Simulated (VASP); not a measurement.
# TiGe (F-43m) in VASP: notebook, part 2 of 2

VASP 6.6.1. Earlier steps stand in the parts before.

## Step 3: Single point, PBEsol

This run uses another cell than the first one, of 22.10 Å³/atom.

Input file INCAR:

```
SYSTEM = TiGe
PREC = Accurate ; ENCUT = 500
EDIFF = 1E-6 ; ISMEAR = 0
SIGMA = 0.01 ; LREAL = .FALSE.
LASPH = .TRUE. ; NELM = 120
ALGO = Normal ; ISIF = 2
LWAVE = .FALSE. ; LCHARG = .TRUE.
GGA = PS ; LELF = .TRUE.
LVHAR = .TRUE. ; NBANDS = 20
GGA_COMPAT = .FALSE.
```

Input file KPOINTS:

```
regular mesh
0
G
  10 10 10
  0 0 0
```

Input file POSCAR:

```
TiGe
1.0
    0.0000000000      2.8063980835      2.8063980835
    2.8063980835      0.0000000000      2.8063980835
    2.8063980835      2.8063980835      0.0000000000
Ti Ge
1 1
Direct
    0.0000000000      0.0000000000      0.0000000000
    0.2500000000      0.2500000000      0.2500000000
```

Potentials or basis: VASP PAW PBE potentials, release 64 (Ti_sv, Ge_d).

Started as:

```bash
cat potpaw_PBE.64/Ti_sv/POTCAR potpaw_PBE.64/Ge_d/POTCAR > POTCAR
mpirun -np 1 vasp_std > vasp.out
```

OUTCAR:

```text
SYSTEM = TiGe
   PREC = Accurate
   ENCUT = 500
   EDIFF = 1E-6
   ISMEAR = 0
   LREAL = .FALSE.
   LASPH = .TRUE.
   NELM = 120
   ISIF = 2
   GGA = PS

 ion  position               nearest neighbor table
   1  0.000  0.000  0.000-   2 2.43   2 2.43   2 2.43   2 2.43
   2  0.250  0.250  0.250-   1 2.43   1 2.43   1 2.43   1 2.43

  LATTYP: Found a face centered cubic cell.
 ALAT       =     5.6127961670

  Lattice vectors:

 A1 = (   0.0000000000,   2.8063980835,   2.8063980835)
 A2 = (   2.8063980835,   0.0000000000,   2.8063980835)
 A3 = (   2.8063980835,   2.8063980835,   0.0000000000)

Analysis of symmetry for initial positions (statically):
=====================================================================
 Subroutine PRICEL returns:
 Original cell was already a primitive cell.

 Routine SETGRP: Setting up the symmetry group for a
 face centered cubic supercell.

 Subroutine GETGRP returns: Found 24 space group operations
 (whereof 24 operations were pure point group operations)
 out of a pool of 48 trial point group operations.

The static configuration has the point symmetry T_d .

Analysis of symmetry for dynamics (positions and initial velocities):
[... 157 lines left out ...]

  energy without entropy =      -12.25810728  energy(sigma->0) =      -12.25811144

 E-fermi :   4.5619     XC(G=0): -10.2561

 val. band max:        4.5476380542   @ k =   0.5000   0.5000   0.0000
 cond. band min:       4.5740297364   @ k =   0.5000   0.5000   0.0000
 fundamental gap:      0.0263916822
 Fermi energy:         4.5619203712

 k-point     1 :       0.0000    0.0000    0.0000
  band No.  band energies     occupation
      1     -52.0972      2.00000
      2     -28.4738      2.00000
      3     -28.4738      2.00000
      4     -28.4738      2.00000
      5     -18.4751      2.00000
      6     -18.4751      2.00000
[... 541 lines left out ...]
     19      11.4264      0.00000
     20      12.6487      0.00000

 [... further k-points ...]

------------------------ aborting loop because EDIFF is reached ----------------------------------------

  FORCE on cell =-STRESS in cart. coord.  units (eV):
  Direction    XX          YY          ZZ          XY          YZ          ZX
  --------------------------------------------------------------------------------------
  -------------------------------------------------------------------------------------
  Total        1.6598451      1.6598451      1.6598451      0.0000000      0.0000000      0.0000000
  in kB       60.1589593     60.1589593     60.1589593      0.0000000      0.0000000      0.0000000
  external PRESSURE =      60.1589593 kB  Pullay stress =       0.0000000 kB

 VOLUME and BASIS-vectors are now :
 -----------------------------------------------------------------------------
  energy-cutoff  :      500.00
  volume of cell :       44.21
      direct lattice vectors                 reciprocal lattice vectors
     0.000000000  2.806398083  2.806398083    -0.178164318  0.178164318  0.178164318
     2.806398083  0.000000000  2.806398083     0.178164318 -0.178164318  0.178164318
     2.806398083  2.806398083  0.000000000     0.178164318  0.178164318 -0.178164318

 POSITION                                       TOTAL-FORCE (eV/Angst)
 -----------------------------------------------------------------------------------
      0.00000      0.00000      0.00000         0.000000      0.000000      0.000000
      1.40320      1.40320      1.40320        -0.000000     -0.000000     -0.000000
 -----------------------------------------------------------------------------------
    total drift:                               -0.000001     -0.000001     -0.000001

  FREE ENERGIE OF THE ION-ELECTRON SYSTEM (eV)
  ---------------------------------------------------
  free  energy   TOTEN  =       -12.2581155898 eV

  energy  without entropy=      -12.2581072817  energy(sigma->0) =      -12.25811144
```

stdout:

```text
POSCAR found type information on POSCAR TiGe
 POSCAR found :  2 types and       2 ions
 scaLAPACK will be used
 -----------------------------------------------------------------------------
|                                                                             |
|                                                                             |
|     You enforced a specific xc type in the INCAR file but a different       |
|     I HOPE YOU KNOW WHAT YOU ARE DOING!                                     |
|                                                                             |
 -----------------------------------------------------------------------------

 LDA part: xc-table for (Slater+PW92), standard interpolation
 POSCAR, INCAR and KPOINTS ok, starting setup
 FFT: planning ... GRIDC
 FFT: planning ... GRID_SOFT
 FFT: planning ... GRID
 WAVECAR not read
 entering main loop
```

Run time: 64 s. Hardware: 1 thread of Intel Xeon 8481C, shared host; peak memory 0.19 GiB.

What came out:

* Free energy: -12.2581 eV
* Pressure: 6.0 GPa
* Band gap on the k mesh: 0.03 eV

Levels at points of the mesh, in eV from the valence-band top:
| k point | band 11 | band 12 | band 13 | band 14 | band 15 | band 16 |
| --- | --- | --- | --- | --- | --- | --- |
| (0.00, 0.00, 0.00) | -1.15 | -1.15 | -1.15 | 1.11 | 1.11 | 5.42 |
| (0.50, 0.00, 0.00) | -2.93 | -0.85 | -0.85 | 1.35 | 1.35 | 1.63 |
| (0.50, 0.50, 0.00) | -3.02 | 0.00 | 0.00 | 0.03 | 1.55 | 1.95 |

Caveat: the cell stands under pressure; the PAW data sets were made with another functional, which shifts forces and pressure a little.

## Step 4: Relaxation of cell and atoms, PBEsol, target pressure 3 GPa, at which the enthalpy is minimised

This run uses another cell than the first one, of 23.91 Å³/atom.

Input file INCAR:

```
SYSTEM = TiGe
PREC = Accurate
ENCUT = 500
EDIFF = 1E-7
ISMEAR = 0
SIGMA = 0.01
LREAL = .False.
LASPH = .True.
NELM = 120
ALGO = Normal
ISIF = 3
LWAVE = .False.
LCHARG = .False.
GGA = PS
IBRION = 2
NSW = 80
EDIFFG = -0.001
PSTRESS = 30.0
GGA_COMPAT = .False.
NELMIN = 4
```

Input file KPOINTS:

```
regular mesh
0
Gamma
  10 10 10
  0 0 0
```

Input file POSCAR:

```
TiGe
1.0
    0.0000000000      2.8808131461      2.8808131461
    2.8808131461      0.0000000000      2.8808131461
    2.8808131461      2.8808131461      0.0000000000
Ti Ge
1 1
Direct
    0.0000000000      0.0000000000      0.0000000000
    0.2500000000      0.2500000000      0.2500000000
```

Started as:

```bash
cat potpaw_PBE.64/Ti_sv/POTCAR potpaw_PBE.64/Ge_d/POTCAR > POTCAR
mpirun -np 1 vasp_std > vasp.out
```

Wall time 3.5 min (1 thread of Intel Xeon 8481C, shared host); peak memory 0.2 GiB.

Results (log left out):

* Free energy: -12.3056 eV
* Relaxed volume: 22.93 Å³/atom
* Relaxed cell: a = 4.018 Å, b = 4.018 Å, c = 4.018 Å, α = 60.00°, β = 60.00°, γ = 60.00°
* Space group after relaxing (to 0.1 Å): F-43m (No. 216)
* Energy change on relaxing (the run minimises the enthalpy): +8.8 meV/atom
* Ionic steps: 6
* Pressure after relaxing: 3.0 GPa
* Band gap on the k mesh: 0.09 eV

The path:
| step | energy change (eV) | largest force (eV/Å) | pressure (GPa) | volume (Å³) |
| --- | --- | --- | --- | --- |
| 1 | 0.0000 | 0.0000 | -0.02 | 47.82 |
| 2 | 0.0446 | 0.0000 | 4.96 | 44.77 |
| 3 | 0.0176 | 0.0000 | 2.99 | 45.86 |
| 4 | 0.0183 | 0.0000 | 3.07 | 45.82 |
| 5 | 0.0172 | 0.0000 | 2.96 | 45.88 |
| 6 | 0.0176 | 0.0000 | 3.01 | 45.86 |

Final structure:
```xyz
2
Lattice="0.0000 2.8409 2.8409 2.8409 0.0000 2.8409 2.8409 2.8409 0.0000" Properties=species:S:1:pos:R:3 pbc="T T T"
Ti    0.0000    0.0000    0.0000
Ge    1.4205    1.4205    1.4205
```

Levels at points of the mesh, in eV from the valence-band top:
| k point | band 11 | band 12 | band 13 | band 14 | band 15 | band 16 |
| --- | --- | --- | --- | --- | --- | --- |
| (0.00, 0.00, 0.00) | -1.08 | -1.08 | -1.08 | 1.10 | 1.10 | 5.22 |
| (0.50, 0.00, 0.00) | -2.82 | -0.80 | -0.80 | 1.32 | 1.32 | 1.58 |
| (0.50, 0.50, 0.00) | -2.89 | 0.00 | 0.00 | 0.09 | 1.51 | 1.87 |

Caveat: the cell is relaxed towards a set pressure, so the run minimises the enthalpy, not the energy; the PAW data sets were made with another functional, which shifts forces and pressure a little. A k mesh can miss the band edges.

## Step 5: The runs side by side

| task | cell | gap on the mesh (eV) | pressure (GPa) |
| --- | --- | --- | --- |
| single point | a = 3.638 Å, angles 60.0°, 2 atoms | none | 42.2 |
| single point | a = 3.969 Å, angles 60.0°, 2 atoms | 0.03 | 6.0 |
| relaxation of cell and atoms | relaxed to 3 GPa from a = 4.074 Å, angles 60.0°, 2 atoms | 0.09 | 3.0 |

Alike in all rows: level PBEsol; potentials or basis VASP PAW PBE potentials, release 64 (Ti_sv, Ge_d); no spin polarisation; k mesh 10 × 10 × 10; cutoff (eV) 500; smearing gaussian 0.01 eV.

Caveats: the PAW data sets were made with another functional, which shifts forces and pressure a little; the cell stands under pressure (at least some runs); the cell is relaxed towards a set pressure, so the run minimises the enthalpy, not the energy (at least some runs).

Total energies depend on the potentials used, so only differences within one code and one set of settings carry meaning.

The gap in the log of VASP goes by the Fermi energy; the results here count the filled bands.